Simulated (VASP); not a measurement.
# Tl3S in VASP: settings compared

Aim: see how the results for Tl3S move with the level of theory and the settings. Levels: PBE, r2SCAN. Tasks: single point.

All numbers are computed with VASP 6.6.1; they aren't measurements. Logs are shortened: lines on timing, memory, paths and dates and some standing lists are left out, and cuts for length are marked.

## Step 1: The cell of the first run

It takes space group I4/mmm (No. 139, tetragonal). The conventional cell has a = 4.702 Å, b = 4.702 Å, c = 10.286 Å, α = 90.00°, β = 90.00°, γ = 90.00°. Within 4.4 Å of Tl (site symmetry 4/mmm) lie 4 S at 3.32 Å and 8 Tl at 3.48 Å. Tl (site symmetry -4m2) has 8 Tl at 3.32 to 3.48 Å and 4 S at 3.48 Å within 4.4 Å. S (site symmetry 4/mmm) has 12 Tl at 3.32 to 3.48 Å within 4.4 Å.

## Step 2: Single point, PBE

Contents of INCAR:

```
SYSTEM = Tl3S
PREC = Accurate
ENCUT = 520
EDIFF = 1E-6
ISMEAR = 1
SIGMA = 0.05
LREAL = .False.
LASPH = .True.
NELM = 100
ALGO = Normal
ISIF = 2
LWAVE = .False.
LCHARG = .False.
GGA = PE
NBANDS = 30
```

Contents of KPOINTS:

```
regular mesh
0
Gamma
  7 7 7
  0 0 0
```

Contents of POSCAR:

```
Tl3S
1.0
   -2.3509700000      2.3509700000      5.1428010000
    2.3509700000     -2.3509700000      5.1428010000
    2.3509700000      2.3509700000     -5.1428010000
Tl S
3 1
Direct
    0.5000000000      0.5000000000      0.0000000000
    0.2500000000      0.7500000000      0.5000000000
    0.7500000000      0.2500000000      0.5000000000
    0.0000000000      0.0000000000      0.0000000000
```

Potentials or basis: VASP PAW PBE potentials, release 64 (Tl_d, S).

Started as:

```console
cat potpaw_PBE.64/Tl_d/POTCAR potpaw_PBE.64/S/POTCAR > POTCAR
mpirun -np 1 vasp_std > vasp.out
```

OUTCAR:

```text
SYSTEM = Tl3S
   PREC = Accurate
   ENCUT = 520
   EDIFF = 1E-6
   ISMEAR = 1
   LREAL = .False.
   LASPH = .True.
   NELM = 100
   ISIF = 2
   GGA = PE

 ion  position               nearest neighbor table
   1  0.500  0.500  0.000-   4 3.32   4 3.32   4 3.32   4 3.32   2 3.48   2 3.48   3 3.48   3 3.48
                             3 3.48   2 3.48   3 3.48   2 3.48
   2  0.250  0.750  0.500-   3 3.32   3 3.32   3 3.32   3 3.32   1 3.48   1 3.48   1 3.48   1 3.48

   3  0.750  0.250  0.500-   2 3.32   2 3.32   2 3.32   2 3.32   1 3.48   1 3.48   1 3.48   1 3.48

   4  0.000  0.000  0.000-   1 3.32   1 3.32   1 3.32   1 3.32

  LATTYP: Found a body centered tetragonal cell.
 ALAT       =     4.7019400000
 C/A-ratio  =     2.1875230224

  Lattice vectors:

 A1 = (  -2.3509700000,   2.3509700000,   5.1428010000)
 A2 = (   2.3509700000,  -2.3509700000,   5.1428010000)
 A3 = (   2.3509700000,   2.3509700000,  -5.1428010000)

Analysis of symmetry for initial positions (statically):
=====================================================================
 Subroutine PRICEL returns:
 Original cell was already a primitive cell.

 Routine SETGRP: Setting up the symmetry group for a
 body centered tetragonal supercell.

 Subroutine GETGRP returns: Found 16 space group operations
 (whereof 16 operations were pure point group operations)
 out of a pool of 16 trial point group operations.

The static configuration has the point symmetry D_4h.

Analysis of symmetry for dynamics (positions and initial velocities):
=====================================================================
 Subroutine PRICEL returns:
 Original cell was already a primitive cell.

 Routine SETGRP: Setting up the symmetry group for a
 body centered tetragonal supercell.

 Subroutine GETGRP returns: Found 16 space group operations
 (whereof 16 operations were pure point group operations)
 out of a pool of 16 trial point group operations.

The dynamic configuration has the point symmetry D_4h.

 Subroutine INISYM returns: Found 16 space group operations
 (whereof 16 operations are pure point group operations),
 and found     1 'primitive' translations

----------------------------------------------------------------------------------------

                                     Primitive cell

  volume of cell :     113.6983

  direct lattice vectors                    reciprocal lattice vectors
    -2.350970000  2.350970000  5.142801000     0.000000000  0.212678171  0.097223284
     2.350970000 -2.350970000  5.142801000     0.212678171  0.000000000  0.097223284
     2.350970000  2.350970000 -5.142801000     0.212678171  0.212678171  0.000000000

  length of vectors
     6.123930275  6.123930275  6.123930275     0.233846897  0.233846897  0.300772354

  position of ions in fractional coordinates (direct lattice)
     0.500000000  0.500000000  0.000000000
     0.250000000  0.750000000  0.500000000
     0.750000000  0.250000000  0.500000000
     0.000000000  0.000000000  0.000000000

  ion indices of the primitive-cell ions
   primitive index   ion index
                 1           1
                 2           2
                 3           3
                 4           4

----------------------------------------------------------------------------------------

 KPOINTS: regular mesh

Automatic generation of k-mesh.
 Grid dimensions read from file:
 generate k-points for:    7    7    7

 Generating k-lattice:

  Cartesian coordinates                     Fractional coordinates (reciprocal lattice)
     0.000000000  0.030382596  0.013889041     0.142857143  0.000000000  0.000000000
     0.030382596  0.000000000  0.013889041     0.000000000  0.142857143  0.000000000
     0.030382596  0.030382596  0.000000000     0.000000000  0.000000000  0.142857143

  Length of vectors
     0.033406700  0.033406700  0.042967479

  Shift w.r.t. Gamma in fractional coordinates (k-lattice)
     0.000000000  0.000000000  0.000000000

 Subroutine IBZKPT returns following result:
 ===========================================

 Found     40 irreducible k-points:

 Following reciprocal coordinates:
            Coordinates               Weight
  0.000000  0.000000  0.000000      1.000000
  0.142857  0.000000  0.000000      8.000000
  0.285714  0.000000  0.000000      8.000000
  0.428571  0.000000 -0.000000      8.000000
  0.142857  0.142857  0.000000      8.000000
  0.285714  0.142857 -0.000000     16.000000
[... 16 lines left out ...]
 -0.142857  0.285714  0.142857      8.000000
 -0.428571  0.428571  0.142857      8.000000
 [... further k-points ...]
   k-points           NKPTS =     40   k-points in BZ     NKDIM =     40   number of bands    NBANDS=     30
   number of dos      NEDOS =    301   number of ions     NIONS =      4
   total plane-waves  NPLWV = 110592
   dimension x,y,z NGX =    48 NGY =   48 NGZ =   48
   dimension x,y,z NGXF=    96 NGYF=   96 NGZF=   96
   ions per type =               3   1
   NGX,Y,Z   is equivalent  to a cutoff of  13.03, 13.03, 13.03 a.u.
   NGXF,Y,Z  is equivalent  to a cutoff of  26.06, 26.06, 26.06 a.u.
 SYSTEM =  Tl3S
   PREC   = accura    normal or accurate (medium, high low for compatibility)
   ISTART =      0    job   : 0-new  1-cont  2-samecut
   ICHARG =      2    charge: 1-file 2-atom 10-const
   ISPIN  =      1    spin polarized calculation?
   LNONCOLLINEAR =      F non collinear calculations
   LSORBIT =      F    spin-orbit coupling
   LASPH  =      T    aspherical Exc in radial PAW
   ENCUT  =  520.0 eV  38.22 Ry    6.18 a.u.  11.39 11.39 11.39*2*pi/ulx,y,z
   NELM   =    100;   NELMIN=  2; NELMDL= -5     # of ELM steps
   EDIFF  = 0.1E-05   stopping-criterion for ELM
   LREAL  =      F    real-space projection
   EDIFFG = 0.1E-04   stopping-criterion for IOM
   NSW    =      0    number of steps for IOM
   IBRION =     -1    ionic relax: 0-MD 1-quasi-New 2-CG
   NFREE  =      0    steps in history (QN), initial steepest desc. (CG)
   ISIF   =      2    stress and relaxation
   ISYM   =      2    0-nonsym 1-usesym 2-fastsym
   POTIM  = 0.5000    time-step for ionic-motion
   TEBEG  =    0.0;   TEEND  =   0.0 temperature during run
   PSTRESS=    0.0 pullay stress
   NELECT =      45.0000    total number of electrons
   NUPDOWN=      -1.0000    fix difference up-down
   EMIN   =  10.00;   EMAX   =-10.00  energy-range for DOS
   EFERMI =   0.00;   METHOD = LEGACY
   ISMEAR =     1;   SIGMA  =   0.05  broadening in eV -4-tet -1-fermi 0-gaus
   EFERMI_NEDOS =   21; number of points for ismear=-14 and -15
   IALGO  =     38    algorithm
   IMIX   =      4    mixing-type and parameters
     AMIX     =   0.40;   BMIX     =  1.00
     AMIX_MAG =   1.60;   BMIX_MAG =  1.00
  volume/ion in A,a.u.               =      28.42       191.82
  Fermi-wavevector in a.u.,A,eV,Ry     =   1.201972  2.271398 19.656838  1.444737
  Thomas-Fermi vector in A             =   2.337766
   LORBIT       =      0    0 simple, 1 ext, 2 COOP (PROOUT), +10 PAW based schemes
   GGA     = PE    functional components
   LHFCALC =     F    Hartree Fock is set to
   AEXX    =    0.0000 exact exchange contribution
   IVDW    =     0    specifies the selected vdW correction
   LEPSILON=     F    determine dielectric tensor
   LRPA    =     F    only Hartree local field effects (RPA)
 non-spin polarized calculation
 Methfessel and Paxton  Order N= 1 SIGMA  =   0.05
  energy-cutoff  :      520.00
  volume of cell :      113.70
 maximum number of plane-waves:      3083
 NGX is ok and might be reduce to    48
   NGX = 23   NGY = 23   NGZ = 23

 number of electron      44.9999998 magnetization

 Free energy of the ion-electron system (eV)
  ---------------------------------------------------
  ext. energy  EPLUGINS =         0.00000000
  ---------------------------------------------------
  free energy    TOTEN  =       -11.21185643 eV

  energy without entropy =      -11.21020589  energy(sigma->0) =      -11.21130625

 E-fermi :   5.4257     XC(G=0):  -9.7442

 val. band max:        5.4209740493   @ k =  -0.4286   0.4286   0.2857
 cond. band min:       5.4421675829   @ k =  -0.4286   0.4286   0.1429
 fundamental gap:      0.0211935335
 Fermi energy:         5.4256760490

 k-point     1 :       0.0000    0.0000    0.0000
  band No.  band energies     occupation
      1      -6.5970      2.00000
      2      -6.5751      2.00000
      3      -6.3723      2.00000
      4      -6.2706      2.00000
      5      -6.1727      2.00000
      6      -6.1727      2.00000
[... 22 lines left out ...]
     29      12.0929      0.00000
     30      13.1151      0.00000

 k-point     2 :       0.1429    0.0000    0.0000
  band No.  band energies     occupation
      1      -6.5631      2.00000
      2      -6.5350      2.00000
      3      -6.3403      2.00000
      4      -6.2444      2.00000
      5      -6.1870      2.00000
      6      -6.1589      2.00000
[... 22 lines left out ...]
     29      11.8663      0.00000
     30      12.9476      0.00000

 k-point     3 :       0.2857    0.0000    0.0000
  band No.  band energies     occupation
      1      -6.4955      2.00000
      2      -6.4203      2.00000
      3      -6.2552      2.00000
      4      -6.2100      2.00000
      5      -6.1938      2.00000
      6      -6.1069      2.00000
[... 22 lines left out ...]
     29      11.4246      0.00000
     30      11.7120      0.00000

 k-point     4 :       0.4286    0.0000   -0.0000
  band No.  band energies     occupation
      1      -6.4169      2.00000
      2      -6.2591      2.00000
      3      -6.2181      2.00000
      4      -6.2119      2.00000
      5      -6.1394      2.00000
      6      -6.1045      2.00000
[... 616 lines left out ...]
     29      11.1338      0.00000
     30      12.2177      0.00000

 k-point    23 :      -0.1429    0.2857    0.1429
  band No.  band energies     occupation
      1      -6.4263      2.00000
      2      -6.2472      2.00000
      3      -6.2015      2.00000
      4      -6.1877      2.00000
      5      -6.1452      2.00000
      6      -6.0973      2.00000
[... 22 lines left out ...]
     29      10.9035      0.00000
     30      11.6125      0.00000

 k-point    24 :      -0.4286    0.4286    0.1429
  band No.  band energies     occupation
      1      -6.5778      2.00000
      2      -6.3720      2.00000
      3      -6.2658      2.00000
      4      -6.2529      2.00000
      5      -6.1806      2.00000
      6      -6.1298      2.00000
[... 22 lines left out ...]
     29      11.6050      0.00000
     30      12.5552      0.00000

 [... further k-points ...]
[... 5 lines left out ...]
  --------------------------------------------------------------------------------------
  -------------------------------------------------------------------------------------
  Total        0.1098448      0.1098448     -0.2402203      0.0000000      0.0000000      0.0000000
  in kB        1.5478758      1.5478758     -3.3850607      0.0000000      0.0000000      0.0000000
  external PRESSURE =      -0.0964364 kB  Pullay stress =       0.0000000 kB

 VOLUME and BASIS-vectors are now :
 -----------------------------------------------------------------------------
  energy-cutoff  :      520.00
  volume of cell :      113.70
      direct lattice vectors                 reciprocal lattice vectors
    -2.350970000  2.350970000  5.142801000     0.000000000  0.212678171  0.097223284
     2.350970000 -2.350970000  5.142801000     0.212678171  0.000000000  0.097223284
     2.350970000  2.350970000 -5.142801000     0.212678171  0.212678171  0.000000000

 POSITION                                       TOTAL-FORCE (eV/Angst)
 -----------------------------------------------------------------------------------
      0.00000      0.00000      5.14280        -0.000000      0.000000      0.000000
      2.35097      0.00000      2.57140         0.000000     -0.000000     -0.000000
      0.00000      2.35097      2.57140        -0.000000     -0.000000      0.000000
      0.00000      0.00000      0.00000        -0.000000      0.000000      0.000000
 -----------------------------------------------------------------------------------
    total drift:                                0.000000     -0.000000      0.000000

  FREE ENERGIE OF THE ION-ELECTRON SYSTEM (eV)
  ---------------------------------------------------
  free  energy   TOTEN  =       -11.2118564282 eV

  energy  without entropy=      -11.2102058940  energy(sigma->0) =      -11.21130625
```

It took 82 s on 1 thread of Intel Xeon 6975P-C (Granite Rapids), shared host; peak memory 0.37 GiB.

What came out:

```
Free energy            : -11.2119 eV
Pressure               : 0.0 GPa
Band gap on the k mesh : zero (an odd number of electrons rules out a gap without spin polarisation)
```

Stress tensor (GPa, compression positive):
```
 0.15  0.00  0.00
 0.00  0.15  0.00
 0.00  0.00 -0.34
```

Caveat: spin-orbit coupling is left out, which moves the levels of the heavy elements.

## Step 3: Single point, PBE

Contents of INCAR:

```
PREC = Accurate
ENCUT = 520
EDIFF = 1E-7
ISMEAR = 1
SIGMA = 0.05
LREAL = False
LASPH = True
NELM = 60
ALGO = Normal
ISIF = 2
LWAVE = False
LCHARG = False
GGA = PE
NBANDS = 30
```

Contents of KPOINTS:

```
Automatic mesh
0
Gamma
  7 7 7
```

POSCAR is that of step 2.

Potentials or basis: VASP PAW PBE potentials, release 64 (Tl_d, S).

Started as:

```console
cat potpaw_PBE.64/Tl_d/POTCAR potpaw_PBE.64/S/POTCAR > POTCAR
mpirun -np 1 vasp_std > vasp.out
```

Wall time 1.7 min (1 thread of Intel Xeon 6975P-C (Granite Rapids), shared host); peak memory 0.37 GiB.

Results (log left out):

- Free energy: -11.2119 eV
- Pressure: 0.0 GPa
- Band gap on the k mesh: zero (an odd number of electrons rules out a gap without spin polarisation)

Stress tensor (GPa, compression positive):
```
 0.15  0.00  0.00
 0.00  0.15  0.00
 0.00  0.00 -0.34
```

Levels at points of the mesh, in eV from the Fermi level:
```tsv
k point	band 20	band 21	band 22	band 23	band 24	band 25
(0.00, 0.00, 0.00)	-3.00	-1.90	-1.90	0.41	0.41	0.66
```

Caveat: spin-orbit coupling is left out, which moves the levels of the heavy elements.

## Step 4: Single point, r2SCAN

POSCAR is that of step 3.

Contents of INCAR.step1:

```
SYSTEM = Tl3S
  PREC = Accurate
  ENCUT = 520
  ISMEAR = 1
  SIGMA = 0.1
  LREAL = .FALSE.
  LASPH = .TRUE.
  NELM = 100
  NBANDS = 30
  GGA = PE
  ALGO = Normal
  EDIFF = 1E-4
  LWAVE = .TRUE.
  LCHARG = .FALSE.
```

Contents of INCAR.step2:

```
SYSTEM = Tl3S
  PREC = Accurate
  ENCUT = 520
  EDIFF = 1E-6
  ISMEAR = 1
  SIGMA = 0.1
  LREAL = .FALSE.
  LASPH = .TRUE.
  NELM = 100
  ALGO = Normal
  ISIF = 2
  LWAVE = .FALSE.
  LCHARG = .FALSE.
  METAGGA = R2SCAN
  LMIXTAU = .TRUE.
  NBANDS = 30
  ISTART = 1
```

Contents of KPOINTS:

```
regular mesh
0
G
  7 7 7
  0 0 0
```

Potentials or basis: VASP PAW PBE potentials, release 64 (Tl_d, S).

Started as:

```console
cat potpaw_PBE.64/Tl_d/POTCAR potpaw_PBE.64/S/POTCAR > POTCAR
cp INCAR.step1 INCAR
mpirun -np 1 vasp_std > vasp.out
cp INCAR.step2 INCAR
mpirun -np 1 vasp_std > vasp.out
```

OUTCAR:

```text
SYSTEM = Tl3S
   PREC = Accurate
   ENCUT = 520
   EDIFF = 1E-6
   ISMEAR = 1
   LREAL = .FALSE.
   LASPH = .TRUE.
   NELM = 100
   ISIF = 2
   METAGGA = R2SCAN
   ISTART = 1

 ion  position               nearest neighbor table
   1  0.500  0.500  0.000-   4 3.32   4 3.32   4 3.32   4 3.32   2 3.48   2 3.48   3 3.48   3 3.48
                             3 3.48   2 3.48   3 3.48   2 3.48
   2  0.250  0.750  0.500-   3 3.32   3 3.32   3 3.32   3 3.32   1 3.48   1 3.48   1 3.48   1 3.48

   3  0.750  0.250  0.500-   2 3.32   2 3.32   2 3.32   2 3.32   1 3.48   1 3.48   1 3.48   1 3.48

[... 996 lines left out ...]
  --------------------------------------------------------------------------------------
  -------------------------------------------------------------------------------------
  Total       -0.6923885     -0.6923885     -0.8312483      0.0000000     -0.0000000      0.0000000
  in kB       -9.7567807     -9.7567807    -11.7135210      0.0000000     -0.0000000      0.0000000
  external PRESSURE =     -10.4090275 kB  Pullay stress =       0.0000000 kB

 VOLUME and BASIS-vectors are now :
 -----------------------------------------------------------------------------
  energy-cutoff  :      520.00
  volume of cell :      113.70
      direct lattice vectors                 reciprocal lattice vectors
    -2.350970000  2.350970000  5.142801000     0.000000000  0.212678171  0.097223284
     2.350970000 -2.350970000  5.142801000     0.212678171  0.000000000  0.097223284
     2.350970000  2.350970000 -5.142801000     0.212678171  0.212678171  0.000000000

 POSITION                                       TOTAL-FORCE (eV/Angst)
 -----------------------------------------------------------------------------------
      0.00000      0.00000      5.14280        -0.000000     -0.000000     -0.000000
      2.35097      0.00000      2.57140        -0.000000     -0.000000      0.000000
      0.00000      2.35097      2.57140         0.000000      0.000000     -0.000000
      0.00000      0.00000      0.00000        -0.000000     -0.000000     -0.000000
 -----------------------------------------------------------------------------------
    total drift:                                0.000000     -0.000000      0.000000

  FREE ENERGIE OF THE ION-ELECTRON SYSTEM (eV)
  ---------------------------------------------------
  free  energy   TOTEN  =      -168.1941715327 eV

  energy  without entropy=     -168.1899941100  energy(sigma->0) =     -168.19277906
```

OSZICAR.step1:

```text
N       E                     dE             d eps       ncg     rms          rms(c)
DAV:   1     0.237422517375E+03    0.23742E+03   -0.23011E+04  2400   0.136E+03
DAV:   2    -0.340581048806E+01   -0.24083E+03   -0.23309E+03  2682   0.300E+02
DAV:   3    -0.120486249299E+02   -0.86428E+01   -0.85438E+01  2768   0.450E+01
DAV:   4    -0.121392861049E+02   -0.90661E-01   -0.90635E-01  2628   0.490E+00
DAV:   5    -0.121405704581E+02   -0.12844E-02   -0.12843E-02  2754   0.627E-01    0.512E+00
DAV:   6    -0.112200738476E+02    0.92050E+00   -0.33888E+00  2676   0.632E+00    0.400E+00
DAV:   7    -0.112227388220E+02   -0.26650E-02   -0.24641E-01  2460   0.183E+00    0.243E+00
DAV:   8    -0.112145441430E+02    0.81947E-02   -0.32350E-02  2610   0.865E-01    0.425E-01
DAV:   9    -0.112137917521E+02    0.75239E-03   -0.69879E-03  2712   0.322E-01    0.240E-01
DAV:  10    -0.112140530665E+02   -0.26131E-03   -0.22674E-03  2572   0.257E-01    0.111E-01
DAV:  11    -0.112139106132E+02    0.14245E-03   -0.43661E-04  1874   0.111E-01    0.231E-02
DAV:  12    -0.112139094128E+02    0.12004E-05   -0.69231E-05  1308   0.550E-02
   1 F= -.11213909E+02 E0= -.11212383E+02  d E =-.457979E-02
```

It took 6.2 min on 1 thread of Intel Xeon 6975P-C (Granite Rapids), shared host; peak memory 0.41 GiB.

Results:

- Free energy: -168.1942 eV
- Pressure: -1.0 GPa
- Band gap on the k mesh: zero (an odd number of electrons rules out a gap without spin polarisation)

Caveat: the PAW data sets were made with another functional, which shifts forces and pressure a little; spin-orbit coupling is left out, which moves the levels of the heavy elements.

[end of part 1 of 2]

The gap in the log of VASP goes by the Fermi energy; the results here count the filled bands.